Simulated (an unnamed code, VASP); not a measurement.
## MoSO in VASP and in the unnamed code

File POSCAR:

```
MoSO
1.0
    2.9908225305      0.0000000000      0.0000000000
   -1.4954112653      2.5901282897      0.0000000000
    0.0000000000      0.0000000000     29.9523716032
Mo O S
1 1 1
Direct
    0.3333333333      0.6666666667      0.3058259066
    0.6666666667      0.3333333333      0.3438353496
    0.6666666667      0.3333333333      0.2517698678
```

File INCAR.step1:

```
SYSTEM = MoSO
PREC = Accurate
ENCUT = 520
EDIFF = 1E-5
ISMEAR = 0
SIGMA = 0.01
LREAL = .FALSE.
LASPH = .TRUE.
NELM = 120
ALGO = Normal
ISIF = 2
LWAVE = .TRUE.
LCHARG = .FALSE.
LDIPOL = .TRUE.
IDIPOL = 3
DIPOL = 0.5 0.5 0.300
NBANDS = 20
GGA = PE
GGA_COMPAT = .FALSE.
NELMDL = -8
```

File INCAR.step2:

```
SYSTEM = MoSO
PREC = Accurate
ENCUT = 520
EDIFF = 1E-6
ISMEAR = 0
SIGMA = 0.01
LREAL = .FALSE.
LASPH = .TRUE.
NELM = 120
ALGO = Normal
ISIF = 2
LWAVE = .FALSE.
LCHARG = .FALSE.
LDIPOL = .TRUE.
IDIPOL = 3
DIPOL = 0.5 0.5 0.300
GGA = PE
LHFCALC = .TRUE.
HFSCREEN = 0.2079
PRECFOCK = Normal
NBANDS = 20
ISTART = 1
GGA_COMPAT = .FALSE.
```

Contents of KPOINTS:

```
Automatic mesh
0
G
  6 6 1
  0 0 0
```

Input for the unnamed code:

```yaml
crystal:
  lattice:
    - [2.9908225305, 0.0, 0.0]
    - [-1.4954112653, 2.5901282897, 0.0]
    - [0.0, 0.0, 29.9523716032]
  atoms:
    - { symbol: Mo, position: [0.3333333333, 0.6666666667, 0.3058259066] }
    - { symbol: O, position: [0.6666666667, 0.3333333333, 0.3438353496] }
    - { symbol: S, position: [0.6666666667, 0.3333333333, 0.2517698678] }
  periodic: [true, true, false]
kpoints:
  mp_grid: { grid: [6, 6, 1] }
  band_path:
    path: [[0.0, 0.0, 0.0], [0.5, 0.0, 0.0], [0.3333333333, 0.3333333333, 0.0]]
    npoints: 1
hamiltonian:
  xc: hse06
scf:
  occupations: { method: fixed }
  n_extra_bands: 4
output:
  forces: true
  stress: true
  eigenvalues: true
```

Alike in both runs: task single point; functional HSE06; k mesh 6 × 6 × 1; no spin polarisation.

```csv
,VASP,unnamed code
version,VASP 6.6.1,unnamed code
potentials or method,"VASP PAW PBE potentials, release 64 (Mo_sv, O, S)","plane waves, PAW"
plane-wave cutoff (eV),520,420
occupations,"gaussian, width 0.01 eV",fixed
valence electrons in the cell,26,26
```

The unnamed code gave:

* gap on the k mesh at the Fermi level (eV): 1.62
* rms of the force components (eV/Å): 0.188

Question: Estimate VASP's values.

Answer: gap on the k mesh at the Fermi level (eV): 1.62; rms of the force components (eV/Å): 0.178.

Atom by atom the forces differ by 0.042 eV/Å (rms over components). The unnamed code's warnings: stress exchange threshold loose, stress scf threshold loose.

Time and hardware:

- unnamed code: 65 s of wall time on 4 threads of an Intel Xeon Platinum 8259CL (Skylake/Cascade Lake), started by `dft run input.yaml --threads 4 --pin off --max-ram 5529MiB --backend cpu --events-out ev --progress --plain --runs-dir out`.

Each time is that of a single run on a host shared with other jobs, which can slow it. A run may also have computed things that aren't shown. The unnamed code was a development build.
